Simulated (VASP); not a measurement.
# BN (P6_3/mmc) in VASP: single point with HSE06

Aim: the single point of BN with HSE06.

Everything below comes from runs of VASP 6.6.1. Logs are shortened: lines on timing, memory, paths and dates and some standing lists are left out, and cuts for length are marked.

### Step 1. The cell of the first run

It takes space group P6_3/mmc (No. 194, hexagonal). Conventional cell: a = 2.471 Å, b = 2.471 Å, c = 3.986 Å, α = 90.00°, β = 90.00°, γ = 120.00°. B (site symmetry -3m) has 6 N at 1.74 Å and 2 B at 1.99 Å within 2.3 Å. N (site symmetry -6m2) has 6 B at 1.74 Å within 2.3 Å.

### Step 2. Single point, HSE06

File POSCAR:

```
BN
1.0
    2.4714684672      0.0000000000      0.0000000000
   -1.2357342336      2.1403544772      0.0000000000
    0.0000000000      0.0000000000      3.9859195136
B N
2 2
Direct
    0.0000000000      0.0000000000      0.0000000000
    0.0000000000      0.0000000000      0.5000000000
    0.3333333333      0.6666666667      0.2500000000
    0.6666666667      0.3333333333      0.7500000000
```

File INCAR.step1:

```
PREC     = Accurate       # precision mode
ENCUT    = 520            # plane-wave cutoff, eV
EDIFF    = 1E-5           # SCF threshold, eV
ISMEAR   = -1             # smearing method
SIGMA    = 0.02           # smearing width, eV
LREAL    = F              # projectors in reciprocal space
LASPH    = T              # aspherical terms in the spheres
NELM     = 60             # most SCF steps
ALGO     = Normal         # electronic algorithm
ISIF     = 2              # what is computed and relaxed
LWAVE    = T              # write WAVECAR
GGA      = PE             # functional
NBANDS   = 16             # bands
```

File INCAR.step2:

```
PREC     = Accurate       # precision mode
ENCUT    = 520            # plane-wave cutoff, eV
EDIFF    = 1E-7           # SCF threshold, eV
ISMEAR   = -1             # smearing method
SIGMA    = 0.02           # smearing width, eV
LREAL    = F              # projectors in reciprocal space
LASPH    = T              # aspherical terms in the spheres
NELM     = 60             # most SCF steps
ALGO     = Normal         # electronic algorithm
ISIF     = 2              # what is computed and relaxed
LWAVE    = F              # write WAVECAR
LCHARG   = T              # write CHGCAR
GGA      = PE             # functional
LHFCALC  = T              # exact exchange
HFSCREEN = 0.2079         # screening, 1/A
PRECFOCK = Normal       
LELF     = T              # ELF
LVHAR    = T            
ISTART   = 1            
NBANDS   = 16             # bands
```

File KPOINTS:

```
regular mesh
0
Gamma
  9 9 4
```

Potentials or basis: VASP PAW PBE potentials, release 64 (B, N).

Launch:

```sh
$ cat potpaw_PBE.64/B/POTCAR potpaw_PBE.64/N/POTCAR > POTCAR
$ cp INCAR.step1 INCAR
$ mpirun -np 1 vasp_std > vasp.out
$ cp INCAR.step2 INCAR
$ mpirun -np 1 vasp_std > vasp.out
```

OUTCAR:

```text
PREC = Accurate
   ENCUT = 520
   EDIFF = 1E-7
   ISMEAR = -1
   LREAL = F
   LASPH = T
   NELM = 60
   ISIF = 2
   GGA = PE
   LHFCALC = T
   HFSCREEN = 0.2079
   PRECFOCK = Normal
   ISTART = 1

 ion  position               nearest neighbor table
   1  0.000  0.000  0.000-   3 1.74   4 1.74   3 1.74   4 1.74   4 1.74   3 1.74   2 1.99   2 1.99

   2  0.000  0.000  0.500-   3 1.74   4 1.74   3 1.74   4 1.74   4 1.74   3 1.74   1 1.99   1 1.99

   3  0.333  0.667  0.250-   1 1.74   2 1.74   1 1.74   2 1.74   1 1.74   2 1.74
   4  0.667  0.333  0.750-   1 1.74   2 1.74   1 1.74   2 1.74   1 1.74   2 1.74

  LATTYP: Found a hexagonal cell.
 ALAT       =     2.4714684672
 C/A-ratio  =     1.6127737685

  Lattice vectors:

 A1 = (   2.4714684672,   0.0000000000,   0.0000000000)
 A2 = (  -1.2357342336,   2.1403544772,   0.0000000000)
 A3 = (   0.0000000000,   0.0000000000,   3.9859195136)

Analysis of symmetry for initial positions (statically):
=====================================================================
 Subroutine PRICEL returns:
 Original cell was already a primitive cell.

 Routine SETGRP: Setting up the symmetry group for a
 hexagonal supercell.

 Subroutine GETGRP returns: Found 24 space group operations
 (whereof 12 operations were pure point group operations)
 out of a pool of 24 trial point group operations.

The static configuration has the point symmetry D_3d.
 The point group associated with its full space group is D_6h.

Analysis of symmetry for dynamics (positions and initial velocities):
=====================================================================
 Subroutine PRICEL returns:
 Original cell was already a primitive cell.

 Routine SETGRP: Setting up the symmetry group for a
 hexagonal supercell.

 Subroutine GETGRP returns: Found 24 space group operations
 (whereof 12 operations were pure point group operations)
 out of a pool of 24 trial point group operations.

The dynamic configuration has the point symmetry D_3d.
 The point group associated with its full space group is D_6h.

 Subroutine INISYM returns: Found 24 space group operations
 (whereof 12 operations are pure point group operations),
 and found     1 'primitive' translations

----------------------------------------------------------------------------------------

                                     Primitive cell

  volume of cell :      21.0848

  direct lattice vectors                    reciprocal lattice vectors
     2.471468467  0.000000000  0.000000000     0.404617746  0.233606164  0.000000000
    -1.235734234  2.140354477  0.000000000     0.000000000  0.467212329  0.000000000
     0.000000000  0.000000000  3.985919514     0.000000000  0.000000000  0.250883139

  length of vectors
     2.471468467  2.471468467  3.985919514     0.467212329  0.467212329  0.250883139

  position of ions in fractional coordinates (direct lattice)
     0.000000000  0.000000000  0.000000000
     0.000000000  0.000000000  0.500000000
     0.333333333  0.666666667  0.250000000
     0.666666667  0.333333333  0.750000000

  ion indices of the primitive-cell ions
   primitive index   ion index
                 1           1
                 2           2
                 3           3
                 4           4

----------------------------------------------------------------------------------------

 KPOINTS: regular mesh

Automatic generation of k-mesh.
 Grid dimensions read from file:
 generate k-points for:    9    9    4

 Generating k-lattice:

  Cartesian coordinates                     Fractional coordinates (reciprocal lattice)
     0.044957527  0.025956240  0.000000000     0.111111111  0.000000000  0.000000000
     0.000000000  0.051912481  0.000000000     0.000000000  0.111111111  0.000000000
     0.000000000  0.000000000  0.062720785     0.000000000  0.000000000  0.250000000

  Length of vectors
     0.051912481  0.051912481  0.062720785

  Shift w.r.t. Gamma in fractional coordinates (k-lattice)
     0.000000000  0.000000000  0.000000000

 Subroutine IBZKPT returns following result:
 ===========================================

 Found     36 irreducible k-points:

 Following reciprocal coordinates:
            Coordinates               Weight
  0.000000  0.000000  0.000000      1.000000
  0.111111 -0.000000  0.000000      6.000000
  0.222222 -0.000000  0.000000      6.000000
  0.333333 -0.000000  0.000000      6.000000
  0.444444 -0.000000  0.000000      6.000000
  0.111111  0.111111  0.000000      6.000000
[... 16 lines left out ...]
  0.333333  0.222222  0.250000     24.000000
  0.333333  0.333333  0.250000      4.000000
 [... further k-points ...]
   k-points           NKPTS =     36   k-points in BZ     NKDIM =    324   number of bands    NBANDS=     16
   number of dos      NEDOS =    301   number of ions     NIONS =      4
   total plane-waves  NPLWV =   9720
   dimension x,y,z NGX =    18 NGY =   18 NGZ =   30
   dimension x,y,z NGXF=    36 NGYF=   36 NGZF=   60
   ions per type =               2   2
   NGX,Y,Z   is equivalent  to a cutoff of  12.11, 12.11, 12.51 a.u.
   NGXF,Y,Z  is equivalent  to a cutoff of  24.22, 24.22, 25.02 a.u.
 SYSTEM =  unknown system
   PREC   = accura    normal or accurate (medium, high low for compatibility)
   ISTART =      1    job   : 0-new  1-cont  2-samecut
   ICHARG =      0    charge: 1-file 2-atom 10-const
   ISPIN  =      1    spin polarized calculation?
   LNONCOLLINEAR =      F non collinear calculations
   LSORBIT =      F    spin-orbit coupling
   LASPH  =      T    aspherical Exc in radial PAW
   ENCUT  =  520.0 eV  38.22 Ry    6.18 a.u.   4.60  4.60  7.41*2*pi/ulx,y,z
   NELM   =     60;   NELMIN=  2; NELMDL=  0     # of ELM steps
   EDIFF  = 0.1E-06   stopping-criterion for ELM
   LREAL  =      F    real-space projection
   EDIFFG = 0.1E-05   stopping-criterion for IOM
   NSW    =      0    number of steps for IOM
   IBRION =     -1    ionic relax: 0-MD 1-quasi-New 2-CG
   NFREE  =      0    steps in history (QN), initial steepest desc. (CG)
   ISIF   =      2    stress and relaxation
   ISYM   =      3    0-nonsym 1-usesym 2-fastsym
   POTIM  = 0.5000    time-step for ionic-motion
   TEBEG  =    0.0;   TEEND  =   0.0 temperature during run
   PSTRESS=    0.0 pullay stress
   NELECT =      16.0000    total number of electrons
   NUPDOWN=      -1.0000    fix difference up-down
   EMIN   =  10.00;   EMAX   =-10.00  energy-range for DOS
   EFERMI =   0.00;   METHOD = LEGACY
   ISMEAR =    -1;   SIGMA  =   0.02  broadening in eV -4-tet -1-fermi 0-gaus
   EFERMI_NEDOS =   21; number of points for ismear=-14 and -15
   IALGO  =     38    algorithm
   IMIX   =      1    mixing-type and parameters
     AMIX     =   0.40;   BMIX     =  1.00
     AMIX_MAG =   1.60;   BMIX_MAG =  1.00
  volume/ion in A,a.u.               =       5.27        35.57
  Fermi-wavevector in a.u.,A,eV,Ry     =   1.493224  2.821785 30.337167  2.229719
  Thomas-Fermi vector in A             =   2.605652
   LORBIT       =      0    0 simple, 1 ext, 2 COOP (PROOUT), +10 PAW based schemes
   GGA     = PE    functional components
   LHFCALC =     T    Hartree Fock is set to
   PRECFOCK=normal    Normal, Fast or Accurate (Low or Medium for compatibility)
   ENCUT4O =  -1.0   cutoff for four orbital integrals eV
   NKREDX  =     1    reduce k-point grid by
   NKREDY  =     1    reduce k-point grid by
   NKREDZ  =     1    reduce k-point grid by
   AEXX    =    0.2500 exact exchange contribution
   HFSCREEN=    0.2079 screening length (either q_TF or 0.3 A-1)
   HFSCREENC=   0.2079 screening length for correlation (either q_TF or 0.3 A-1)
   ENCUTFOCK=  -1.0 apply spherical cutoff to Coloumb kernel
   IVDW    =     0    specifies the selected vdW correction
   LEPSILON=     F    determine dielectric tensor
   LRPA    =     F    only Hartree local field effects (RPA)
 non-spin polarized calculation
  energy-cutoff  :      520.00
  volume of cell :       21.08
 maximum number of plane-waves:       578
  NGX = 14; NGY = 14; NGZ = 24

 number of electron      15.9999996 magnetization

 Free energy of the ion-electron system (eV)
  ---------------------------------------------------
  ext. energy  EPLUGINS =         0.00000000
  ---------------------------------------------------
  free energy    TOTEN  =       -33.14925694 eV

  energy without entropy =      -33.14925694  energy(sigma->0) =      -33.14925694

 E-fermi :  10.3080     XC(G=0): -11.1965

 val. band max:        9.7673707791   @ k =   0.2222  -0.0000   0.0000
 cond. band min:      12.4836815485   @ k =   0.3333   0.3333   0.0000
 fundamental gap:      2.7163107694
 Fermi energy:        10.3079630142

 k-point     1 :       0.0000    0.0000    0.0000
  band No.  band energies     occupation
      1     -14.9206      2.00000
      2      -9.3435      2.00000
      3      -3.8340      2.00000
      4       8.1716      2.00000
      5       8.1716      2.00000
      6       9.0766      2.00000
[... 8 lines left out ...]
     15      26.8612      0.00000
     16      27.6093      0.00000

 k-point     2 :       0.1111   -0.0000    0.0000
  band No.  band energies     occupation
      1     -14.5877      2.00000
      2      -9.0334      2.00000
      3      -3.5332      2.00000
      4       5.9109      2.00000
      5       6.9537      2.00000
      6       8.3533      2.00000
[... 8 lines left out ...]
     15      25.9815      0.00000
     16      27.6209      0.00000

 k-point     3 :       0.2222   -0.0000    0.0000
  band No.  band energies     occupation
      1     -13.5995      2.00000
      2      -8.1518      2.00000
      3      -2.6470      2.00000
      4       2.1636      2.00000
      5       5.3811      2.00000
      6       5.8813      2.00000
[... 8 lines left out ...]
     15      24.6979      0.00000
     16      26.3528      0.00000
[... 362 lines left out ...]
 k-point    23 :       0.3333    0.2222    0.2500
  band No.  band energies     occupation
      1      -8.7408      2.00000
      2      -6.8712      2.00000
      3      -2.5865      2.00000
      4      -1.3945      2.00000
      5       0.3285      2.00000
      6       2.2800      2.00000
[... 8 lines left out ...]
     15      26.4009      0.00000
     16      27.0321      0.00000

 k-point    24 :       0.3333    0.3333    0.2500
  band No.  band energies     occupation
      1      -7.2846      2.00000
      2      -7.2846      2.00000
      3      -2.9231      2.00000
      4      -0.5907      2.00000
      5      -0.1009      2.00000
      6      -0.1009      2.00000
[... 8 lines left out ...]
     15      27.2486      0.00000
     16      27.2486      0.00000

 [... further k-points ...]

------------------------ aborting loop because EDIFF is reached ----------------------------------------

  FORCE on cell =-STRESS in cart. coord.  units (eV):
  Direction    XX          YY          ZZ          XY          YZ          ZX
  --------------------------------------------------------------------------------------
  -------------------------------------------------------------------------------------
  Total        0.0411731      0.0411731      0.0146737      0.0000000      0.0000000      0.0000000
  in kB        3.1286349      3.1286349      1.1150149      0.0000000      0.0000000      0.0000000
  external PRESSURE =       2.4574282 kB  Pullay stress =       0.0000000 kB

 VOLUME and BASIS-vectors are now :
 -----------------------------------------------------------------------------
  energy-cutoff  :      520.00
  volume of cell :       21.08
      direct lattice vectors                 reciprocal lattice vectors
     2.471468467  0.000000000  0.000000000     0.404617746  0.233606164  0.000000000
    -1.235734234  2.140354477  0.000000000     0.000000000  0.467212329  0.000000000
     0.000000000  0.000000000  3.985919514     0.000000000  0.000000000  0.250883139

 POSITION                                       TOTAL-FORCE (eV/Angst)
 -----------------------------------------------------------------------------------
      0.00000      0.00000      0.00000        -0.000000     -0.000000      0.000000
      0.00000      0.00000      1.99296         0.000000     -0.000000      0.000000
     -0.00000      1.42690      0.99648         0.000000      0.000000     -0.000000
      1.23573      0.71345      2.98944        -0.000000     -0.000000      0.000000
 -----------------------------------------------------------------------------------
    total drift:                                0.000000     -0.000000      0.000000

  FREE ENERGIE OF THE ION-ELECTRON SYSTEM (eV)
  ---------------------------------------------------
  free  energy   TOTEN  =       -33.1492569411 eV

  energy  without entropy=      -33.1492569411  energy(sigma->0) =      -33.14925694
```

It took 30 min on 1 thread of Intel Xeon Platinum 8488C (Sapphire Rapids), shared host; peak memory 0.24 GiB.

What came out:

| Item | Value |
| --- | --- |
| Free energy | -33.1493 eV |
| Pressure | 0.2 GPa |
| Band gap on the k mesh | 2.72 eV (least direct gap 6.90 eV) |

Stress tensor (GPa, compression positive):
```
0.31 0.00 0.00
0.00 0.31 0.00
0.00 0.00 0.11
```

Levels at points of the mesh, in eV from the valence-band top:
```tsv
k point	band 5	band 6	band 7	band 8	band 9	band 10	band 11	band 12
(0.00, 0.00, 0.00)	-1.60	-0.69	-0.69	-0.32	7.54	10.22	10.22	10.25
(0.00, 0.00, 0.50)	-1.03	-1.03	-1.03	-1.03	8.94	8.94	9.52	9.52
```

Caveat: the PAW data sets were made with another functional, which shifts forces and pressure a little.
